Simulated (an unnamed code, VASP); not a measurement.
Pb in VASP and in the unnamed code

```
Pb
1.0
     6.47123    0.00000    0.00000
     0.00000    6.47123    0.00000
     0.00000    0.00000    6.47123
Pb
8
Direct
  0.00000 0.00000 0.00000
  0.50000 0.50000 0.50000
  0.25000 0.00000 0.50000
  0.75000 0.00000 0.50000
  0.50000 0.25000 0.00000
  0.50000 0.75000 0.00000
  0.00000 0.50000 0.25000
  0.00000 0.50000 0.75000
```

Alike in both runs: functional revPBE; k mesh 4 × 4 × 4; occupations fermi-dirac, width 0.1 eV; no spin polarisation.

The unnamed code relaxed the structure, and its values are those at the end. VASP's run is a single point on that final structure, the one shown.

|  | VASP | unnamed code |
| --- | --- | --- |
| version | VASP 6.6.1 | unnamed code |
| potentials or method | VASP PAW PBE potentials, release 64 (Pb_d) | plane waves (420 eV) with PAW, scalar-relativistic |
| plane-wave cutoff (eV) | 520 | 420 |
| valence electrons in the cell | 112 | 112 |

The unnamed code gave:

```
pressure (GPa) : 0.0
```

Q: Which values does VASP return?

A: Pressure (GPa): -0.1.

VASP's potentials were made for PBE, not for revPBE.

Neither program's run includes spin-orbit coupling.

Cost of the runs:

- unnamed code: 13 s of wall time on 4 threads of an Arm Neoverse V1, started by `dft run input.yaml --threads 4 --pin off --max-ram 8192MiB --backend cpu --events-out ev --progress --plain --runs-dir out`.

Each time is that of a single run on a host shared with other jobs, which can slow it. The unnamed code's time covers its whole relaxation, of 5 steps. The unnamed code was a development build. These times show the scale of the cost.
